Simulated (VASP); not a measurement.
# SiB4C (F-43m) in VASP: notebook

Runs on SiB4C. Level: PBE. Tasks: single point.

Everything below comes from runs of VASP 6.6.1. Logs are shortened: lines on timing, memory, paths and dates and some standing lists are left out, and cuts for length are marked.

## 1. The cell of the first run

It takes space group F-43m (No. 216, cubic). Conventional cell: a = 6.048 Å, b = 6.048 Å, c = 6.048 Å, α = 90.00°, β = 90.00°, γ = 90.00°. Si (site symmetry -43m) has 12 B at 2.51 Å and 4 C at 2.62 Å within 3.3 Å. Within 2.8 Å of B (site symmetry 3m) lie 6 B at 2.14 Å and 3 C at 2.51 Å and 3 Si at 2.51 Å. C (site symmetry -43m) has 12 B at 2.51 Å and 4 Si at 2.62 Å within 3.3 Å.

The cell was generated, and may not be a known phase.

## 2. Single point, PBE

Contents of INCAR:

```
PREC = Accurate
ENCUT = 600
EDIFF = 1E-6
ISMEAR = 0
SIGMA = 0.1
LREAL = F
LASPH = T
NELM = 120
ALGO = Normal
ISIF = 2
LWAVE = F
LCHARG = F
GGA = PE
NBANDS = 19
GGA_COMPAT = F
```

Contents of KPOINTS:

```
Automatic mesh
0
Gamma
  6 6 6
```

Contents of POSCAR:

```
SiB4C
1.0
    0.0000000000      3.0238763100      3.0238763100
    3.0238763100      0.0000000000      3.0238763100
    3.0238763100      3.0238763100      0.0000000000
Si B C
1 4 1
Direct
    0.0000000000      0.0000000000      0.0000000000
    0.6249476700      0.1251570000      0.6249476700
    0.6249476700      0.6249476700      0.6249476700
    0.1251570000      0.6249476700      0.6249476700
    0.6249476700      0.6249476700      0.1251570000
    0.2500000000      0.2500000000      0.2500000000
```

Potentials or basis: VASP PAW PBE potentials, release 64 (Si, B, C).

The run is started by

```bash
cat potpaw_PBE.64/Si/POTCAR potpaw_PBE.64/B/POTCAR potpaw_PBE.64/C/POTCAR > POTCAR
mpirun -np 1 vasp_std > vasp.out
```

OUTCAR:

```text
PREC = Accurate
   ENCUT = 600
   EDIFF = 1E-6
   ISMEAR = 0
   LREAL = F
   LASPH = T
   NELM = 120
   ISIF = 2
   GGA = PE

 ion  position               nearest neighbor table
   1  0.000  0.000  0.000-   5 2.51   4 2.51   2 2.51   3 2.51   3 2.51   3 2.51   2 2.51   5 2.51
                             4 2.51   2 2.51   4 2.51   5 2.51
   2  0.625  0.125  0.625-   3 2.14   4 2.14   5 2.14   4 2.14   5 2.14   3 2.14   1 2.51   1 2.51
                             1 2.51
   3  0.625  0.625  0.625-   2 2.14   4 2.14   5 2.14   4 2.14   2 2.14   5 2.14   1 2.51   1 2.51
                             1 2.51
   4  0.125  0.625  0.625-   2 2.14   3 2.14   5 2.14   2 2.14   5 2.14   3 2.14   1 2.51   1 2.51
                             1 2.51
   5  0.625  0.625  0.125-   2 2.14   3 2.14   4 2.14   2 2.14   4 2.14   3 2.14   1 2.51   1 2.51
                             1 2.51
   6  0.250  0.250  0.250-

  LATTYP: Found a face centered cubic cell.
 ALAT       =     6.0477526200

  Lattice vectors:

 A1 = (   0.0000000000,   3.0238763100,   3.0238763100)
 A2 = (   3.0238763100,   0.0000000000,   3.0238763100)
 A3 = (   3.0238763100,   3.0238763100,   0.0000000000)

Analysis of symmetry for initial positions (statically):
=====================================================================
 Subroutine PRICEL returns:
 Original cell was already a primitive cell.

 Routine SETGRP: Setting up the symmetry group for a
 face centered cubic supercell.

 Subroutine GETGRP returns: Found 24 space group operations
 (whereof 24 operations were pure point group operations)
 out of a pool of 48 trial point group operations.

The static configuration has the point symmetry T_d .

Analysis of symmetry for dynamics (positions and initial velocities):
=====================================================================
 Subroutine PRICEL returns:
 Original cell was already a primitive cell.

 Routine SETGRP: Setting up the symmetry group for a
 face centered cubic supercell.

 Subroutine GETGRP returns: Found 24 space group operations
 (whereof 24 operations were pure point group operations)
 out of a pool of 48 trial point group operations.

The dynamic configuration has the point symmetry T_d .

 Subroutine INISYM returns: Found 24 space group operations
 (whereof 24 operations are pure point group operations),
 and found     1 'primitive' translations

----------------------------------------------------------------------------------------

                                     Primitive cell

  volume of cell :      55.2996

  direct lattice vectors                    reciprocal lattice vectors
     0.000000000  3.023876310  3.023876310    -0.165350679  0.165350679  0.165350679
     3.023876310  0.000000000  3.023876310     0.165350679 -0.165350679  0.165350679
     3.023876310  3.023876310  0.000000000     0.165350679  0.165350679 -0.165350679

  length of vectors
     4.276406889  4.276406889  4.276406889     0.286395776  0.286395776  0.286395776

  position of ions in fractional coordinates (direct lattice)
     0.000000000  0.000000000  0.000000000
     0.624947670  0.125157000  0.624947670
     0.624947670  0.624947670  0.624947670
     0.125157000  0.624947670  0.624947670
     0.624947670  0.624947670  0.125157000
     0.250000000  0.250000000  0.250000000

  ion indices of the primitive-cell ions
   primitive index   ion index
                 1           1
                 2           2
                 3           3
                 4           4
                 5           5
                 6           6

----------------------------------------------------------------------------------------

 KPOINTS: Automatic mesh

Automatic generation of k-mesh.
 Grid dimensions read from file:
 generate k-points for:    6    6    6

 Generating k-lattice:

  Cartesian coordinates                     Fractional coordinates (reciprocal lattice)
    -0.027558446  0.027558446  0.027558446     0.166666667  0.000000000  0.000000000
     0.027558446 -0.027558446  0.027558446     0.000000000  0.166666667  0.000000000
     0.027558446  0.027558446 -0.027558446     0.000000000  0.000000000  0.166666667

  Length of vectors
     0.047732629  0.047732629  0.047732629

  Shift w.r.t. Gamma in fractional coordinates (k-lattice)
     0.000000000  0.000000000  0.000000000

 Subroutine IBZKPT returns following result:
 ===========================================

 Found     16 irreducible k-points:

 Following reciprocal coordinates:
            Coordinates               Weight
  0.000000  0.000000  0.000000      1.000000
  0.166667  0.000000  0.000000      8.000000
  0.333333  0.000000  0.000000      8.000000
  0.500000  0.000000  0.000000      4.000000
  0.166667  0.166667  0.000000      6.000000
  0.333333  0.166667  0.000000     24.000000
[... 8 lines left out ...]
 -0.333333  0.333333  0.166667     24.000000
 -0.333333  0.500000  0.166667     12.000000
   k-points           NKPTS =     16   k-points in BZ     NKDIM =     16   number of bands    NBANDS=     19
   number of dos      NEDOS =    301   number of ions     NIONS =      6
   total plane-waves  NPLWV =  46656
   dimension x,y,z NGX =    36 NGY =   36 NGZ =   36
   dimension x,y,z NGXF=    72 NGYF=   72 NGZF=   72
   ions per type =               1   4   1
   NGX,Y,Z   is equivalent  to a cutoff of  14.00, 14.00, 14.00 a.u.
   NGXF,Y,Z  is equivalent  to a cutoff of  27.99, 27.99, 27.99 a.u.
 SYSTEM =  unknown system
   PREC   = accura    normal or accurate (medium, high low for compatibility)
   ISTART =      0    job   : 0-new  1-cont  2-samecut
   ICHARG =      2    charge: 1-file 2-atom 10-const
   ISPIN  =      1    spin polarized calculation?
   LNONCOLLINEAR =      F non collinear calculations
   LSORBIT =      F    spin-orbit coupling
   LASPH  =      T    aspherical Exc in radial PAW
   ENCUT  =  600.0 eV  44.10 Ry    6.64 a.u.   8.54  8.54  8.54*2*pi/ulx,y,z
   NELM   =    120;   NELMIN=  2; NELMDL= -5     # of ELM steps
   EDIFF  = 0.1E-05   stopping-criterion for ELM
   LREAL  =      F    real-space projection
   EDIFFG = 0.1E-04   stopping-criterion for IOM
   NSW    =      0    number of steps for IOM
   IBRION =     -1    ionic relax: 0-MD 1-quasi-New 2-CG
   NFREE  =      0    steps in history (QN), initial steepest desc. (CG)
   ISIF   =      2    stress and relaxation
   ISYM   =      2    0-nonsym 1-usesym 2-fastsym
   POTIM  = 0.5000    time-step for ionic-motion
   TEBEG  =    0.0;   TEEND  =   0.0 temperature during run
   PSTRESS=    0.0 pullay stress
   NELECT =      20.0000    total number of electrons
   NUPDOWN=      -1.0000    fix difference up-down
   EMIN   =  10.00;   EMAX   =-10.00  energy-range for DOS
   EFERMI =   0.00;   METHOD = LEGACY
   ISMEAR =     0;   SIGMA  =   0.10  broadening in eV -4-tet -1-fermi 0-gaus
   EFERMI_NEDOS =   21; number of points for ismear=-14 and -15
   IALGO  =     38    algorithm
   IMIX   =      4    mixing-type and parameters
     AMIX     =   0.40;   BMIX     =  1.00
     AMIX_MAG =   1.60;   BMIX_MAG =  1.00
  volume/ion in A,a.u.               =       9.22        62.20
  Fermi-wavevector in a.u.,A,eV,Ry     =   1.166391  2.204159 18.510289  1.360468
  Thomas-Fermi vector in A             =   2.302905
   LORBIT       =      0    0 simple, 1 ext, 2 COOP (PROOUT), +10 PAW based schemes
   GGA     = PE    functional components
   LHFCALC =     F    Hartree Fock is set to
   AEXX    =    0.0000 exact exchange contribution
   IVDW    =     0    specifies the selected vdW correction
   LEPSILON=     F    determine dielectric tensor
   LRPA    =     F    only Hartree local field effects (RPA)
 non-spin polarized calculation
 Gauss-broadening in eV      SIGMA  =   0.10
  energy-cutoff  :      600.00
  volume of cell :       55.30
 maximum number of plane-waves:      1873
 NGX is ok and might be reduce to    36

 number of electron      20.0000000 magnetization

 Free energy of the ion-electron system (eV)
  ---------------------------------------------------
  ext. energy  EPLUGINS =         0.00000000
  ---------------------------------------------------
  free energy    TOTEN  =       -29.12080847 eV

  energy without entropy =      -29.10772959  energy(sigma->0) =      -29.11426903

 E-fermi :   7.4515     XC(G=0): -11.6199

 val. band max:        7.4074165498   @ k =   0.5000   0.3333   0.0000
 cond. band min:       7.4553661903   @ k =  -0.1667   0.1667   0.0000
 fundamental gap:      0.0479496405
 Fermi energy:         7.4515129240

 k-point     1 :       0.0000    0.0000    0.0000
  band No.  band energies     occupation
      1      -8.0255      2.00000
      2      -0.3966      2.00000
      3       1.1566      2.00000
      4       2.0283      2.00000
      5       2.0283      2.00000
      6       2.0283      2.00000
[... 11 lines left out ...]
     18      13.8630      0.00000
     19      16.2281      0.00000

 k-point     2 :       0.1667    0.0000    0.0000
  band No.  band energies     occupation
      1      -7.7341      2.00000
      2      -1.3024      2.00000
      3       0.1892      2.00000
      4       1.7901      2.00000
      5       1.7901      2.00000
      6       1.8508      2.00000
[... 11 lines left out ...]
     18      13.6085      0.00000
     19      15.4784      0.00000

 k-point     3 :       0.3333    0.0000    0.0000
  band No.  band energies     occupation
      1      -6.8652      2.00000
      2      -3.4729      2.00000
      3      -0.2202      2.00000
      4       1.3599      2.00000
      5       1.6367      2.00000
      6       1.6367      2.00000
[... 258 lines left out ...]
      1      -4.8457      2.00000
      2      -4.5324      2.00000
      3      -2.5320      2.00000
      4      -2.1105      2.00000
      5       1.8740      2.00000
      6       2.3976      2.00000
[... 11 lines left out ...]
     18      13.7099      0.00000
     19      13.9850      0.00000

 k-point    16 :      -0.3333    0.5000    0.1667
  band No.  band energies     occupation
      1      -4.5238      2.00000
      2      -3.8568      2.00000
      3      -3.3743      2.00000
      4      -2.6111      2.00000
      5       1.3057      2.00000
      6       1.8740      2.00000
[... 11 lines left out ...]
     18      13.4376      0.00000
     19      13.9543      0.00000

------------------------ aborting loop because EDIFF is reached ----------------------------------------

  FORCE on cell =-STRESS in cart. coord.  units (eV):
  Direction    XX          YY          ZZ          XY          YZ          ZX
  --------------------------------------------------------------------------------------
  -------------------------------------------------------------------------------------
  Total       -9.8470292     -9.8470292     -9.8470292      0.0000000      0.0000000      0.0000000
  in kB     -285.2947266   -285.2947266   -285.2947266      0.0000000      0.0000000      0.0000000
  external PRESSURE =    -285.2947266 kB  Pullay stress =       0.0000000 kB

 VOLUME and BASIS-vectors are now :
 -----------------------------------------------------------------------------
  energy-cutoff  :      600.00
  volume of cell :       55.30
      direct lattice vectors                 reciprocal lattice vectors
     0.000000000  3.023876310  3.023876310    -0.165350679  0.165350679  0.165350679
     3.023876310  0.000000000  3.023876310     0.165350679 -0.165350679  0.165350679
     3.023876310  3.023876310  0.000000000     0.165350679  0.165350679 -0.165350679

 POSITION                                       TOTAL-FORCE (eV/Angst)
 -----------------------------------------------------------------------------------
      0.00000      0.00000      0.00000        -0.000000     -0.000000     -0.000000
      2.26822      3.77953      2.26822         0.060632     -0.060632      0.060632
      3.77953      3.77953      3.77953        -0.060632     -0.060632     -0.060632
      3.77953      2.26822      2.26822        -0.060632      0.060632      0.060632
      2.26822      2.26822      3.77953         0.060632      0.060632     -0.060632
      1.51194      1.51194      1.51194        -0.000000     -0.000000     -0.000000
 -----------------------------------------------------------------------------------
    total drift:                               -0.000003     -0.000003     -0.000003

  FREE ENERGIE OF THE ION-ELECTRON SYSTEM (eV)
  ---------------------------------------------------
  free  energy   TOTEN  =       -29.1208084688 eV

  energy  without entropy=      -29.1077295895  energy(sigma->0) =      -29.11426903
```

Run time: 20 s. Hardware: 1 thread of Intel Xeon (Emerald Rapids), shared host; peak memory 0.2 GiB.

What came out:

```yaml
Free_energy: -29.1208 eV
Pressure: -28.5 GPa
Largest_force: 0.105 eV/Å
Band_gap_on_the_k_mesh: zero (bands 10 and 11 overlap by 3.58 eV)
```

Forces in eV/Å, atoms in the order of the input:
```
Si   0.000  0.000  0.000
B    0.061 -0.061  0.061
B   -0.061 -0.061 -0.061
B   -0.061  0.061  0.061
B    0.061  0.061 -0.061
C    0.000  0.000  0.000
```

Levels at points of the mesh, in eV from the Fermi level:
```
           k point  band 7  band 8  band 9  band 10  band 11  band 12  band 13  band 14
(0.00, 0.00, 0.00)   -3.54   -3.54   -3.54    -2.46    -1.71    -1.71    -0.73    -0.73
(0.50, 0.00, 0.00)   -5.11   -5.11   -0.46     0.40     0.47     0.47     1.92     1.92
(0.50, 0.50, 0.00)   -1.24    0.71    0.75     0.75     1.54     2.09     2.21     2.44
```

Caveat: the cell stands under tension.

## 3. Single point, PBE

This run uses another cell than the first one, of 7.26 Å³/atom.

Edit INCAR of step 2 so:

```diff
@@ -11,4 +11,6 @@
 LWAVE = F
-LCHARG = F
+LCHARG = T
 GGA = PE
+LELF = T
+LVHAR = T
 NBANDS = 19
```

KPOINTS is that of step 2.

Contents of POSCAR:

```
SiB4C
1.0
    0.0000000000      2.7931858531      2.7931858531
    2.7931858531      0.0000000000      2.7931858531
    2.7931858531      2.7931858531      0.0000000000
Si B C
1 4 1
Direct
    0.0000000000      0.0000000000      0.0000000000
    0.6237145055      0.1288564836      0.6237145055
    0.6237145055      0.6237145055      0.6237145055
    0.1288564836      0.6237145055      0.6237145055
    0.6237145055      0.6237145055      0.1288564836
    0.2500000000      0.2500000000      0.2500000000
```

Potentials or basis: VASP PAW PBE potentials, release 64 (Si, B, C).

The run is started by

```bash
cat potpaw_PBE.64/Si/POTCAR potpaw_PBE.64/B/POTCAR potpaw_PBE.64/C/POTCAR > POTCAR
mpirun -np 1 vasp_std > vasp.out
```

Run time: 13 s. Hardware: 1 thread of Intel Xeon (Emerald Rapids), shared host; peak memory 0.17 GiB.

It converged, with:

```yaml
Free_energy: -30.4256 eV
Pressure: -0.3 GPa
Band_gap_on_the_k_mesh: zero (bands 10 and 11 overlap by 4.06 eV)
```

Levels at points of the mesh, in eV from the Fermi level:
```tsv
k point	band 6	band 7	band 8	band 9	band 10	band 11	band 12	band 13	band 14	band 15
(0.00, 0.00, 0.00)	-6.71	-4.36	-4.36	-4.36	-2.72	-2.72	-1.27	-0.52	-0.52	-0.52
(0.50, 0.00, 0.00)	-6.69	-6.20	-6.20	-0.63	0.07	0.07	1.52	2.40	2.40	4.68
(0.50, 0.50, 0.00)	-9.82	-1.00	0.69	0.69	0.92	1.09	2.16	2.76	2.76	2.81
```

## 4. Single point, PBE, collinear spin

This run uses another cell than the first one, of 7.26 Å³/atom.

Contents of INCAR:

```
PREC     = Accurate       # precision mode
ENCUT    = 600            # plane-wave cutoff, eV
EDIFF    = 1E-6           # SCF threshold, eV
ISMEAR   = 0              # smearing method
SIGMA    = 0.1            # smearing width, eV
LREAL    = False          # projectors in reciprocal space
LASPH    = True           # aspherical terms in the spheres
NELM     = 200            # most SCF steps
ALGO     = Normal         # electronic algorithm
ISIF     = 2              # what is computed and relaxed
LWAVE    = False          # write WAVECAR
LCHARG   = True           # write CHGCAR
ISPIN    = 2              # spin polarisation
MAGMOM   = 0 0 0 0 0 1    # initial moments
LORBIT   = 11             # projections on sites
GGA      = PE             # functional
LELF     = True           # ELF
LVHAR    = True         
NBANDS   = 23             # bands
GGA_COMPAT= False
```

Contents of KPOINTS:

```
regular mesh
0
Gamma
  6 6 6
```

Contents of POSCAR:

```
SiB4C
1.0
    0.0000000000      2.7931858531      2.7931858531
    2.7931858531      0.0000000000      2.7931858531
    2.7931858531      2.7931858531      0.0000000000
Si B C
1 4 1
Direct
    0.0000000000      0.0000000000      0.0000000000
    0.8711435164      0.3762854945      0.3762854945
    0.3762854945      0.8711435164      0.3762854945
    0.3762854945      0.3762854945      0.8711435164
    0.3762854945      0.3762854945      0.3762854945
    0.7500000000      0.7500000000      0.7500000000
```

The run is started by

```bash
cat potpaw_PBE.64/Si/POTCAR potpaw_PBE.64/B/POTCAR potpaw_PBE.64/C/POTCAR > POTCAR
mpirun -np 1 vasp_std > vasp.out
```

Run time: 31 s. Hardware: 1 thread of Intel Xeon (Emerald Rapids), shared host; peak memory 0.21 GiB.

It converged, with:

```
Free energy                                           : -30.4256 eV
Pressure                                              : -0.3 GPa
Band gap on the k mesh                                : zero (filled and empty bands overlap)
Net moment                                            : 0.00 μB per cell
Valence electrons inside the program's atomic spheres : Si 1.46; B 1.74; C 2.14
```

Levels at points of the mesh, in eV from the Fermi level:
Spin up:
| k point | band 7 | band 8 | band 9 | band 10 | band 11 | band 12 | band 13 | band 14 |
| --- | --- | --- | --- | --- | --- | --- | --- | --- |
| (0.00, 0.00, 0.00) | -4.36 | -4.36 | -4.36 | -2.72 | -2.72 | -1.27 | -0.52 | -0.52 |
| (0.50, 0.00, 0.00) | -6.20 | -6.20 | -0.63 | 0.07 | 0.07 | 1.52 | 2.40 | 2.40 |
| (0.50, 0.50, 0.00) | -1.00 | 0.69 | 0.69 | 0.92 | 1.09 | 2.16 | 2.76 | 2.76 |
Spin down:
```tsv
k point	band 7	band 8	band 9	band 10	band 11	band 12	band 13	band 14
(0.00, 0.00, 0.00)	-4.36	-4.36	-4.36	-2.72	-2.72	-1.27	-0.52	-0.52
(0.50, 0.00, 0.00)	-6.20	-6.20	-0.63	0.07	0.07	1.52	2.40	2.40
(0.50, 0.50, 0.00)	-1.00	0.69	0.69	0.92	1.09	2.16	2.76	2.76
```

## 5. Overview

| spin | cell | gap on the mesh (eV) | pressure (GPa) |
| --- | --- | --- | --- |
| off | a = 4.276 Å, angles 60.0°, 6 atoms, atomic positions A | none | -28.5 |
| off | a = 3.950 Å, angles 60.0°, 6 atoms, atomic positions B | none | -0.3 |
| collinear | a = 3.950 Å, angles 60.0°, 6 atoms, atomic positions B | none | -0.3 |

Alike in all rows: task single point; level PBE; potentials or basis VASP PAW PBE potentials, release 64 (Si, B, C); k mesh 6 × 6 × 6; cutoff (eV) 600; smearing gaussian 0.1 eV.

Caveats: the cell stands under tension (at least some runs).

Total energies depend on the potentials used, so only differences within one code and one set of settings carry meaning.

The gap in the log of VASP goes by the Fermi energy; the results here count the filled bands.